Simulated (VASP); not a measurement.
Runs of VASP 6.6.1 on MgO. The structure is that of space group Fm-3m (No. 225), or close to it. The cells are those of the table. 

| task | level | potentials or basis | cell | cutoff (eV) | smearing | gap on the mesh (eV) | pressure (GPa) | relaxed volume (Å³/atom) |
| --- | --- | --- | --- | --- | --- | --- | --- | --- |
| single point | PBEsol | VASP PAW PBE potentials, release 64 (Mg, O) | a = 2.980 Å, angles 60.0°, 2 atoms | 520 | gaussian 0.1 eV | 4.61 | -0.6 | - |
| relaxation of cell and atoms | PBEsol | VASP PAW PBE potentials, release 64 (Mg, O) | relaxed from a = 2.982 Å, angles 60.0°, 2 atoms | 600 | gaussian 0.1 eV | (a) | 0.0 | 9.31 |
| relaxation of cell and atoms | LDA | VASP PAW LDA potentials, release 64 (Mg, O) | relaxed from a = 2.982 Å, angles 60.0°, 2 atoms | 600 | gaussian 0.02 eV | 5.16 | 0.0 | 8.89 |
| single point | LDA | VASP PAW LDA potentials, release 64 (Mg, O) | a = 2.942 Å, angles 60.0°, 2 atoms | 520 | gaussian 0.02 eV | 5.02 | (c) | - |
| single point | r2SCAN | VASP PAW PBE potentials, release 64 (Mg, O) | a = 2.980 Å, angles 60.0°, 2 atoms | 520 | gaussian 0.02 eV | (b) | -2.4 | - |

Alike in all rows: no spin polarisation; k mesh 10 × 10 × 10.

Fill in the values left out.

(a) 4.66; (b) 5.58; (c) -1.9.

Caveats: the PAW data sets were made with another functional, which shifts forces and pressure a little (at least some runs).

Wall time of the runs with 2 atoms in the input: LDA single point, 7 s; PBEsol single point, 9.9 s; PBEsol cell relaxation, 14 s; LDA cell relaxation, 15 s; r2SCAN single point, 31 s. They ran on one MPI rank of Intel Xeon Platinum 8375C (Ice Lake). Launch command: `mpirun -np 1 vasp_std > vasp.out`. The times give a sense of scale, and aren't a controlled comparison. The hosts were shared with other jobs, which can slow a run.
